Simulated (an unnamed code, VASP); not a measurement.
**AlN in VASP and in the unnamed code**

```xyz
12
Lattice="4.4032 0.0000 0.0000 0.0000 2.2016 -2.2016 0.0000 7.1351 7.1351" Properties=species:S:1:pos:R:3 pbc="T T T"
Al    0.0000    1.6511    1.6511
Al    2.2016    3.8527    1.6511
Al    0.0000    3.8527    3.8527
Al    2.2016    6.0543    3.8527
Al    0.0000    6.0543    6.0543
Al    2.2016    1.6511   -0.5505
N     3.3024    2.7519    2.7519
N     1.1008    4.9535    2.7519
N     3.3024    4.9535    4.9535
N     1.1008    7.1550    4.9535
N     3.3024    0.5503    0.5503
N     1.1008    2.7519    0.5503
```

Alike in both runs: task single point; functional PBE; k mesh 5 × 7 × 3; occupations gaussian, width 0.05 eV; no spin polarisation.

|  | VASP | unnamed code |
| --- | --- | --- |
| version | VASP 6.6.1 | unnamed code |
| potentials or method | VASP PAW PBE potentials, release 64 (Al, N) | scalar-relativistic, plane waves, PAW |
| plane-wave cutoff (eV) | 520 | 420 |
| valence electrons in the cell | 48 | 48 |

VASP gave:

```
gap on the k mesh at the Fermi level (eV)                     : 2.85
least direct gap on the mesh (eV)                             : 2.86
pressure (GPa)                                                : -6.0
traceless stress, the component that is largest in VASP (GPa) : -5.52
rms of the force components (eV/Å)                            : 0.501
```

What did the unnamed code give for the same quantities?

gap on the k mesh at the Fermi level (eV): 2.85; least direct gap on the mesh (eV): 2.86; pressure (GPa): -5.8; traceless stress, the component that is largest in VASP (GPa): -5.48; rms of the force components (eV/Å): 0.501.

Atom by atom the forces differ by 0.002 eV/Å (rms over components). The functional is the same, so the differences come from potentials, cutoffs and numerics.

Time and hardware:

- unnamed code: 4.6 s of wall time on 2 threads of an Arm Neoverse V2, started by `dft run input.yaml --threads 2 --pin off --max-ram 5120MiB --backend cpu --events-out ev --progress --plain --runs-dir out`.

Each run was timed once on a host shared with other jobs, which can slow it. A time includes anything else that the run computed. The unnamed code was a development build. These times show the scale of the cost.
